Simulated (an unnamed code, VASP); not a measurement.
Zn3CdTe4: VASP beside the unnamed code

```
CELL_PARAMETERS angstrom
4.43814 0.00000 0.00000
0.00000 4.43814 0.00000
0.00000 0.00000 12.62899
ATOMIC_POSITIONS crystal
Zn 0.00000 0.00000 0.75945
Zn 0.50000 0.50000 0.00000
Zn 0.00000 0.00000 0.24055
Cd 0.50000 0.50000 0.50000
Te 0.50000 0.00000 0.87978
Te 0.00000 0.50000 0.12022
Te 0.50000 0.00000 0.35998
Te 0.00000 0.50000 0.64002
```

Alike in both runs: functional PBE; k mesh 6 × 6 × 4; no spin polarisation.

The unnamed code relaxed the structure, and its values are those at the end. VASP's run is a single point on that final structure, the one shown.

|  | VASP | unnamed code |
| --- | --- | --- |
| version | VASP 6.6.1 | unnamed code |
| potentials or method | VASP PAW PBE potentials, release 64 (Zn, Cd, Te) | scalar-relativistic, plane waves, PAW |
| plane-wave cutoff (eV) | 500 | 420 |
| occupations | gaussian, width 0.01 eV | fixed |
| valence electrons in the cell | 72 | 120 |

|  | VASP | unnamed code | unnamed code less VASP |
| --- | --- | --- | --- |
| gap on the k mesh at the Fermi level (eV) | 0.87 | 0.88 | +0.001 |
| least direct gap on the mesh (eV) | 0.87 | 0.88 | +0.001 |
| pressure (GPa) | 0.1 | 0.0 | -0.09 |

VASP's potentials hold 72 valence electrons a cell and the unnamed code's 120, so a difference there can come from the potentials and not from the codes.

Neither program's run includes spin-orbit coupling.

Run times:

- unnamed code: 233 s of wall time on 1 thread of an Intel Xeon Platinum 8259CL (Skylake/Cascade Lake), started by `dft run input.yaml --threads 1 --pin off --max-ram 2560MiB --backend cpu --events-out ev --progress --plain --runs-dir out`.

Each run was timed once on a host shared with other jobs, which can slow it. The unnamed code's time covers its whole relaxation, of 4 steps. The unnamed code was a development build. These times show the scale of the cost.
